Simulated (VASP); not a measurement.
# ZnS (F-43m) in VASP: single point with LDA

Aim: the single point of ZnS with LDA.

Program: VASP 6.6.1. These are calculated values, not measurements. Logs are shortened: lines on timing, memory, paths and dates and some standing lists are left out, and cuts for length are marked.

## 1. The cell of the first run

It takes space group F-43m (No. 216, cubic). Conventional cell: a = 5.297 Å, b = 5.297 Å, c = 5.297 Å, α = 90.00°, β = 90.00°, γ = 90.00°. Zn (site symmetry -43m) has 4 S at 2.29 Å within 3.0 Å. S (site symmetry -43m) has 4 Zn at 2.29 Å within 3.0 Å.

## 2. Single point, LDA

The input, INCAR:

```
PREC = Accurate
ENCUT = 500
EDIFF = 1E-6
ISMEAR = 0
SIGMA = 0.02
LREAL = F
LASPH = T
NELM = 120
ALGO = Normal
ISIF = 2
LWAVE = F
LCHARG = T
GGA = CA
LELF = T
LVHAR = T
NBANDS = 16
GGA_COMPAT = F
```

The input, KPOINTS:

```
regular mesh
0
Gamma
  10 10 10
```

The input, POSCAR:

```
ZnS
1.0
    0.0000000000      2.6484239299      2.6484239299
    2.6484239299      0.0000000000      2.6484239299
    2.6484239299      2.6484239299      0.0000000000
Zn S
1 1
Direct
    0.0000000000      0.0000000000      0.0000000000
    0.7500000000      0.7500000000      0.7500000000
```

Potentials or basis: VASP PAW LDA potentials, release 64 (Zn, S).

Run with:

```sh
$ cat potpaw_LDA.64/Zn/POTCAR potpaw_LDA.64/S/POTCAR > POTCAR
$ mpirun -np 1 vasp_std > vasp.out
```

OUTCAR:

```text
PREC = Accurate
   ENCUT = 500
   EDIFF = 1E-6
   ISMEAR = 0
   LREAL = F
   LASPH = T
   NELM = 120
   ISIF = 2
   GGA = CA

 ion  position               nearest neighbor table
   1  0.000  0.000  0.000-   2 2.29   2 2.29   2 2.29   2 2.29
   2  0.750  0.750  0.750-   1 2.29   1 2.29   1 2.29   1 2.29

  LATTYP: Found a face centered cubic cell.
 ALAT       =     5.2968478598

  Lattice vectors:

 A1 = (   0.0000000000,   2.6484239299,   2.6484239299)
 A2 = (   2.6484239299,   0.0000000000,   2.6484239299)
 A3 = (   2.6484239299,   2.6484239299,   0.0000000000)

Analysis of symmetry for initial positions (statically):
=====================================================================
 Subroutine PRICEL returns:
 Original cell was already a primitive cell.

 Routine SETGRP: Setting up the symmetry group for a
 face centered cubic supercell.

 Subroutine GETGRP returns: Found 24 space group operations
 (whereof 24 operations were pure point group operations)
 out of a pool of 48 trial point group operations.

The static configuration has the point symmetry T_d .

Analysis of symmetry for dynamics (positions and initial velocities):
=====================================================================
 Subroutine PRICEL returns:
 Original cell was already a primitive cell.

 Routine SETGRP: Setting up the symmetry group for a
 face centered cubic supercell.

 Subroutine GETGRP returns: Found 24 space group operations
 (whereof 24 operations were pure point group operations)
 out of a pool of 48 trial point group operations.

The dynamic configuration has the point symmetry T_d .

 Subroutine INISYM returns: Found 24 space group operations
 (whereof 24 operations are pure point group operations),
 and found     1 'primitive' translations

----------------------------------------------------------------------------------------

                                     Primitive cell

  volume of cell :      37.1529

  direct lattice vectors                    reciprocal lattice vectors
     0.000000000  2.648423930  2.648423930    -0.188791528  0.188791528  0.188791528
     2.648423930  0.000000000  2.648423930     0.188791528 -0.188791528  0.188791528
     2.648423930  2.648423930  0.000000000     0.188791528  0.188791528 -0.188791528

  length of vectors
     3.745437041  3.745437041  3.745437041     0.326996518  0.326996518  0.326996518

  position of ions in fractional coordinates (direct lattice)
     0.000000000  0.000000000  0.000000000
     0.750000000  0.750000000  0.750000000

  ion indices of the primitive-cell ions
   primitive index   ion index
                 1           1
                 2           2

----------------------------------------------------------------------------------------

 KPOINTS: regular mesh

Automatic generation of k-mesh.
 Grid dimensions read from file:
 generate k-points for:   10   10   10

 Generating k-lattice:

  Cartesian coordinates                     Fractional coordinates (reciprocal lattice)
    -0.018879153  0.018879153  0.018879153     0.100000000  0.000000000  0.000000000
     0.018879153 -0.018879153  0.018879153     0.000000000  0.100000000  0.000000000
     0.018879153  0.018879153 -0.018879153     0.000000000  0.000000000  0.100000000

  Length of vectors
     0.032699652  0.032699652  0.032699652

  Shift w.r.t. Gamma in fractional coordinates (k-lattice)
     0.000000000  0.000000000  0.000000000

 Subroutine IBZKPT returns following result:
 ===========================================

 Found     47 irreducible k-points:

 Following reciprocal coordinates:
            Coordinates               Weight
  0.000000  0.000000  0.000000      1.000000
  0.100000  0.000000  0.000000      8.000000
  0.200000  0.000000  0.000000      8.000000
  0.300000  0.000000  0.000000      8.000000
  0.400000  0.000000  0.000000      8.000000
  0.500000  0.000000  0.000000      4.000000
[... 16 lines left out ...]
  0.300000  0.300000  0.000000      6.000000
  0.400000  0.300000  0.000000     24.000000
 [... further k-points ...]
   k-points           NKPTS =     47   k-points in BZ     NKDIM =     47   number of bands    NBANDS=     16
   number of dos      NEDOS =    301   number of ions     NIONS =      2
   total plane-waves  NPLWV =  21952
   dimension x,y,z NGX =    28 NGY =   28 NGZ =   28
   dimension x,y,z NGXF=    56 NGYF=   56 NGZF=   56
   ions per type =               1   1
   NGX,Y,Z   is equivalent  to a cutoff of  12.43, 12.43, 12.43 a.u.
   NGXF,Y,Z  is equivalent  to a cutoff of  24.86, 24.86, 24.86 a.u.
 SYSTEM =  unknown system
   PREC   = accura    normal or accurate (medium, high low for compatibility)
   ISTART =      0    job   : 0-new  1-cont  2-samecut
   ICHARG =      2    charge: 1-file 2-atom 10-const
   ISPIN  =      1    spin polarized calculation?
   LNONCOLLINEAR =      F non collinear calculations
   LSORBIT =      F    spin-orbit coupling
   LASPH  =      T    aspherical Exc in radial PAW
   ENCUT  =  500.0 eV  36.75 Ry    6.06 a.u.   6.83  6.83  6.83*2*pi/ulx,y,z
   NELM   =    120;   NELMIN=  2; NELMDL= -5     # of ELM steps
   EDIFF  = 0.1E-05   stopping-criterion for ELM
   LREAL  =      F    real-space projection
   EDIFFG = 0.1E-04   stopping-criterion for IOM
   NSW    =      0    number of steps for IOM
   IBRION =     -1    ionic relax: 0-MD 1-quasi-New 2-CG
   NFREE  =      0    steps in history (QN), initial steepest desc. (CG)
   ISIF   =      2    stress and relaxation
   ISYM   =      2    0-nonsym 1-usesym 2-fastsym
   POTIM  = 0.5000    time-step for ionic-motion
   TEBEG  =    0.0;   TEEND  =   0.0 temperature during run
   PSTRESS=    0.0 pullay stress
   NELECT =      18.0000    total number of electrons
   NUPDOWN=      -1.0000    fix difference up-down
   EMIN   =  10.00;   EMAX   =-10.00  energy-range for DOS
   EFERMI =   0.00;   METHOD = LEGACY
   ISMEAR =     0;   SIGMA  =   0.02  broadening in eV -4-tet -1-fermi 0-gaus
   EFERMI_NEDOS =   21; number of points for ismear=-14 and -15
   IALGO  =     38    algorithm
   IMIX   =      4    mixing-type and parameters
     AMIX     =   0.40;   BMIX     =  1.00
     AMIX_MAG =   1.60;   BMIX_MAG =  1.00
  volume/ion in A,a.u.               =      18.58       125.36
  Fermi-wavevector in a.u.,A,eV,Ry     =   1.285784  2.429780 22.493718  1.653242
  Thomas-Fermi vector in A             =   2.417898
   LORBIT       =      0    0 simple, 1 ext, 2 COOP (PROOUT), +10 PAW based schemes
   GGA     = CA    functional components
   LHFCALC =     F    Hartree Fock is set to
   AEXX    =    0.0000 exact exchange contribution
   IVDW    =     0    specifies the selected vdW correction
   LEPSILON=     F    determine dielectric tensor
   LRPA    =     F    only Hartree local field effects (RPA)
 non-spin polarized calculation
 Gauss-broadening in eV      SIGMA  =   0.02
  energy-cutoff  :      500.00
  volume of cell :       37.15
 maximum number of plane-waves:       960
   NGX = 13   NGY = 13   NGZ = 13

 number of electron      18.0000014 magnetization

 Free energy of the ion-electron system (eV)
  ---------------------------------------------------
  ext. energy  EPLUGINS =         0.00000000
  ---------------------------------------------------
  free energy    TOTEN  =        -8.20775968 eV

  energy without entropy =       -8.20775968  energy(sigma->0) =       -8.20775968

 E-fermi :   2.6417     XC(G=0): -10.3163

 val. band max:        2.5130584754   @ k =   0.0000   0.0000   0.0000
 cond. band min:       4.6731562414   @ k =   0.0000   0.0000   0.0000
 fundamental gap:      2.1600977660
 Fermi energy:         2.6416836246

 k-point     1 :       0.0000    0.0000    0.0000
  band No.  band energies     occupation
      1     -11.0343      2.00000
      2      -4.2434      2.00000
      3      -4.2434      2.00000
      4      -4.2434      2.00000
      5      -3.6902      2.00000
      6      -3.6902      2.00000
[... 8 lines left out ...]
     15      14.3392      0.00000
     16      14.3726      0.00000

 k-point     2 :       0.1000    0.0000    0.0000
  band No.  band energies     occupation
      1     -10.9489      2.00000
      2      -4.2467      2.00000
      3      -4.2280      2.00000
      4      -4.2280      2.00000
      5      -3.6918      2.00000
      6      -3.6918      2.00000
[... 8 lines left out ...]
     15      13.8378      0.00000
     16      14.9733      0.00000

 k-point     3 :       0.2000    0.0000    0.0000
  band No.  band energies     occupation
      1     -10.7119      2.00000
      2      -4.2367      2.00000
      3      -4.1901      2.00000
      4      -4.1901      2.00000
      5      -3.6922      2.00000
      6      -3.6922      2.00000
[... 8 lines left out ...]
     15      13.3790      0.00000
     16      14.9242      0.00000

 k-point     4 :       0.3000    0.0000    0.0000
  band No.  band energies     occupation
      1     -10.3866      2.00000
      2      -4.1551      2.00000
      3      -4.1500      2.00000
      4      -4.1500      2.00000
      5      -3.6827      2.00000
      6      -3.6827      2.00000
[... 8 lines left out ...]
     15      13.7758      0.00000
     16      14.3409      0.00000

 k-point     5 :       0.4000    0.0000    0.0000
  band No.  band energies     occupation
      1     -10.0896      2.00000
      2      -4.1248      2.00000
      3      -4.1248      2.00000
      4      -3.9084      2.00000
      5      -3.6649      2.00000
      6      -3.6649      2.00000
[... 8 lines left out ...]
     15      14.9912      0.00000
     16      14.9912      0.00000

 k-point     6 :       0.5000    0.0000    0.0000
  band No.  band energies     occupation
      1      -9.9659      2.00000
      2      -4.1172      2.00000
      3      -4.1172      2.00000
      4      -3.6554      2.00000
      5      -3.6554      2.00000
      6      -3.4704      2.00000
[... 8 lines left out ...]
     15      16.0597      0.00000
     16      16.0597      0.00000

 k-point     7 :       0.1000    0.1000    0.0000
  band No.  band energies     occupation
      1     -10.9204      2.00000
      2      -4.2616      2.00000
      3      -4.2157      2.00000
      4      -4.2157      2.00000
      5      -3.7035      2.00000
      6      -3.6818      2.00000
[... 8 lines left out ...]
     15      14.4722      0.00000
     16      15.2920      0.00000

 k-point     8 :       0.2000    0.1000    0.0000
  band No.  band energies     occupation
      1     -10.7336      2.00000
      2      -4.2678      2.00000
      3      -4.1799      2.00000
      4      -4.1779      2.00000
      5      -3.7135      2.00000
      6      -3.6744      2.00000
[... 8 lines left out ...]
     15      14.3067      0.00000
     16      15.9904      0.00000

 k-point     9 :       0.3000    0.1000    0.0000
  band No.  band energies     occupation
      1     -10.4359      2.00000
      2      -4.2265      2.00000
      3      -4.1341      2.00000
      4      -4.1302      2.00000
      5      -3.7088      2.00000
      6      -3.6646      2.00000
[... 8 lines left out ...]
     15      14.4942      0.00000
     16      15.3914      0.00000
[... 172 lines left out ...]
 k-point    19 :       0.5000    0.2000    0.0000
  band No.  band energies     occupation
      1      -9.8553      2.00000
      2      -4.1440      2.00000
      3      -4.0320      2.00000
      4      -3.8547      2.00000
      5      -3.6459      2.00000
      6      -3.5163      2.00000
[... 8 lines left out ...]
     15      16.1289      0.00000
     16      17.1595      0.00000

 k-point    20 :      -0.4000    0.2000    0.0000
  band No.  band energies     occupation
      1      -9.8268      2.00000
      2      -4.1208      2.00000
      3      -4.0415      2.00000
      4      -3.7602      2.00000
      5      -3.6726      2.00000
      6      -3.4576      2.00000
[... 8 lines left out ...]
     15      14.5829      0.00000
     16      16.9724      0.00000

 k-point    21 :      -0.3000    0.2000    0.0000
  band No.  band energies     occupation
      1      -9.9973      2.00000
      2      -4.1152      2.00000
      3      -4.0730      2.00000
      4      -3.9480      2.00000
      5      -3.7034      2.00000
      6      -3.6203      2.00000
[... 8 lines left out ...]
     15      15.8216      0.00000
     16      17.1219      0.00000

 k-point    22 :      -0.2000    0.2000    0.0000
  band No.  band energies     occupation
      1     -10.2766      2.00000
      2      -4.1537      2.00000
      3      -4.1214      2.00000
      4      -4.1171      2.00000
      5      -3.7167      2.00000
      6      -3.6468      2.00000
[... 8 lines left out ...]
     15      15.5094      0.00000
     16      17.2162      0.00000

 k-point    23 :       0.3000    0.3000    0.0000
  band No.  band energies     occupation
      1     -10.1689      2.00000
      2      -4.3282      2.00000
      3      -4.0209      2.00000
      4      -4.0209      2.00000
      5      -3.7306      2.00000
      6      -3.6328      2.00000
[... 8 lines left out ...]
     15      15.4418      0.00000
     16      19.4160      0.00000

 k-point    24 :       0.4000    0.3000    0.0000
  band No.  band energies     occupation
      1      -9.9342      2.00000
      2      -4.2958      2.00000
      3      -3.9706      2.00000
      4      -3.9632      2.00000
      5      -3.6686      2.00000
      6      -3.6239      2.00000
[... 8 lines left out ...]
     15      16.0164      0.00000
     16      18.6384      0.00000

 [... further k-points ...]

------------------------ aborting loop because EDIFF is reached ----------------------------------------

  FORCE on cell =-STRESS in cart. coord.  units (eV):
  Direction    XX          YY          ZZ          XY          YZ          ZX
  --------------------------------------------------------------------------------------
  -------------------------------------------------------------------------------------
  Total        0.0510862      0.0510862      0.0510862      0.0000000      0.0000000     -0.0000000
  in kB        2.2030351      2.2030351      2.2030351      0.0000000      0.0000000     -0.0000000
  external PRESSURE =       2.2030351 kB  Pullay stress =       0.0000000 kB

 VOLUME and BASIS-vectors are now :
 -----------------------------------------------------------------------------
  energy-cutoff  :      500.00
  volume of cell :       37.15
      direct lattice vectors                 reciprocal lattice vectors
     0.000000000  2.648423930  2.648423930    -0.188791528  0.188791528  0.188791528
     2.648423930  0.000000000  2.648423930     0.188791528 -0.188791528  0.188791528
     2.648423930  2.648423930  0.000000000     0.188791528  0.188791528 -0.188791528

 POSITION                                       TOTAL-FORCE (eV/Angst)
 -----------------------------------------------------------------------------------
      0.00000      0.00000      0.00000         0.000000     -0.000000      0.000000
      3.97264      3.97264      3.97264        -0.000000      0.000000     -0.000000
 -----------------------------------------------------------------------------------
    total drift:                               -0.000001     -0.000001     -0.000001

  FREE ENERGIE OF THE ION-ELECTRON SYSTEM (eV)
  ---------------------------------------------------
  free  energy   TOTEN  =        -8.2077596752 eV

  energy  without entropy=       -8.2077596752  energy(sigma->0) =       -8.20775968
```

Run time: 13 s. Hardware: 1 thread of Intel Xeon 8481C, shared host; peak memory 0.15 GiB.

What came out:

```yaml
Free_energy: -8.2078 eV
Pressure: 0.2 GPa
Band_gap_on_the_k_mesh: 2.16 eV
```

Levels at points of the mesh, in eV from the valence-band top:
```csv
k point,band 5,band 6,band 7,band 8,band 9,band 10,band 11,band 12,band 13,band 14
"(0.00, 0.00, 0.00)",-6.20,-6.20,0.00,0.00,0.00,2.16,6.21,6.21,6.21,11.83
"(0.50, 0.00, 0.00)",-6.17,-5.98,-5.78,-0.97,-0.97,3.23,6.76,6.76,8.85,12.15
"(0.50, 0.50, 0.00)",-6.12,-5.96,-4.91,-2.47,-2.47,3.06,3.89,11.16,12.20,12.20
```
